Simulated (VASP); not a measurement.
The system is RbVF3.

```
Rb V F
1.0
     4.18200    0.00000    0.00000
     0.00000    4.18200    0.00000
     0.00000    0.00000    4.18200
Rb V F
1 1 3
Direct
  0.00000 0.00000 0.00000
  0.50000 0.50000 0.50000
  0.50000 0.50000 0.00000
  0.00000 0.50000 0.50000
  0.50000 0.00000 0.50000
```

Base run:

```yaml
Program: VASP 6.6.1
Functional: PBEsol
Potentials_or_basis: VASP PAW PBE potentials, release 64 (Rb_sv, V_sv, F)
Cutoff: 520 eV
k_mesh: 8 × 8 × 8
Occupations: gaussian, width 0.02 eV
Spin: collinear spin, ferromagnetic start
Starting_moments: "[0.0, 1.24, 0.02, 0.02, 0.02] μB"
Fixed_moment: 1.5 μB
```

Its results: pressure -4.6 GPa; net moment 1.50 μB per cell; site moments Rb +0.00; V +1.34; F +0.01 μB.

Problem. The run is repeated on the same cell with these changes: fixed moment from 1.5 μB to none; moments at the start from [0.0, 1.24, 0.02, 0.02, 0.02] to [0.0, 2.44, 0.0, 0.0, 0.0]. What comes out?

Solution. Pressure -1.5 GPa; net moment 3.00 μB per cell; site moments Rb +0.00; V +2.66; F +0.02 μB.

Caveats: the PAW data sets were made with another functional, which shifts forces and pressure a little; the cell stands under tension (at least some runs); the total moment is fixed, so each spin has its own Fermi level and the state may be an excited one (at least some runs).

Of two timed runs behind this (PBEsol single point; inputs of 5 atoms), the shorter took 60 s of wall time and the longer 2.7 min, on one MPI rank of Intel Xeon 8481C. Launch command: `mpirun -np 1 vasp_std > vasp.out`. The hosts were shared, so the times are rough.
